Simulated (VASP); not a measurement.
P, 2 atoms in the cell. It takes space group Pm-3m (No. 221, cubic). The conventional cell has a = 2.332 Å, b = 2.332 Å, c = 2.332 Å, α = 90.00°, β = 90.00°, γ = 90.00°. P (site symmetry m-3m) has 6 P at 2.33 Å within 3.1 Å. This isn't the form of P at room conditions, which is orthorhombic.

```yaml
Program: VASP 6.6.1
Task: single point
Functional: PBEsol
Dispersion: D3(BJ)
Potentials_or_basis: VASP PAW PBE potentials, release 64 (P)
Cutoff: 500 eV
k_mesh: 16 × 16 × 16
Occupations: gaussian, width 0.1 eV
Spin: no spin polarisation
Dipole_correction: no
Further_INCAR_settings: ALGO = Normal; EDIFF = 1e-06; NBANDS = 12
```

Potentials or basis: VASP PAW PBE potentials, release 64 (P).

The run is started by

```sh
$ cat potpaw_PBE.64/P/POTCAR > POTCAR
$ mpirun -np 1 vasp_std > vasp.out
```

Hardware: 1 thread of Intel(R) Xeon(R) Processor (Emerald Rapids) (shared host).

Estimate the wall time of this run.

Wall time 54 s on 1 thread of Intel(R) Xeon(R) Processor (Emerald Rapids), on a shared host, peak memory 0.22 GiB. Counts: scf iterations 10, k points 417.
